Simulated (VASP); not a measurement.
Input of a VASP 6.6.1 run:

The input INCAR:

```
SYSTEM = AlCo
PREC     = Accurate       ! precision mode
ENCUT    = 520            ! plane-wave cutoff, eV
EDIFF    = 1E-7           ! SCF threshold, eV
ISMEAR   = 0              ! smearing method
SIGMA    = 0.15           ! smearing width, eV
LREAL    = .FALSE.        ! projectors in reciprocal space
LASPH    = .TRUE.         ! aspherical terms in the spheres
NELM     = 60             ! most SCF steps
ALGO     = Fast           ! electronic algorithm
ISIF     = 2              ! what is computed and relaxed
LWAVE    = .FALSE.        ! write WAVECAR
LCHARG   = .TRUE.         ! write CHGCAR
GGA      = PE             ! functional
LELF     = .TRUE.         ! ELF
LVHAR    = .TRUE.       
NBANDS   = 27             ! bands
```

Contents of KPOINTS:

```
Automatic mesh
0
G
  21 21 7
  0 0 0
```

POSCAR

```
AlCo
1.0
    0.0000000000     -2.8519024102      0.0000000000
    0.0000000000      0.0000000000     -2.8519024102
    8.8057072306      0.0000000000      0.0000000000
Al Co
3 3
Direct
    1.0000000000      1.0000000000      0.2428861370
    1.0000000000      1.0000000000      0.5667559109
    1.0000000000      1.0000000000      0.8906256849
    0.5000000000      0.5000000000      0.0809512500
    0.5000000000      0.5000000000      0.4048210239
    0.5000000000      0.5000000000      0.7286907979
```

Potentials or basis: VASP PAW PBE potentials, release 64 (Al, Co).

The run is started by

```sh
$ cat potpaw_PBE.64/Al/POTCAR potpaw_PBE.64/Co/POTCAR > POTCAR
$ mpirun -np 1 vasp_std > vasp.out
```

**Question.** What does it give for the band gap on the k mesh?

**Answer.** Zero (bands 18 and 19 overlap by 0.99 eV).

**Question.** What does it give for the largest force?

**Answer.** 1.105 eV/Å.

**Question.** Estimate the pressure.

**Answer.** -3.8 GPa.

Stress tensor (GPa, compression positive):
```
-5.74  0.00  0.00
 0.00 -2.89  0.00
 0.00  0.00 -2.89
```

Caveat: the cell differs from its parent crystal (the distance across one plane changed); the cell stands under tension; the run has no spin polarisation; forces of over 1 eV/Å act on the atoms, so gaps and moduli don't describe the material at rest. Spin polarisation is off, so any magnetic state and its effect on volume and gap are missing.

Time and hardware: a run of the PBE single point behind this (6 atoms in its input) needed 9.4 min of wall time on one MPI rank of AMD EPYC 7R13 (Zen 3). The host was shared with other jobs, which can slow a run.
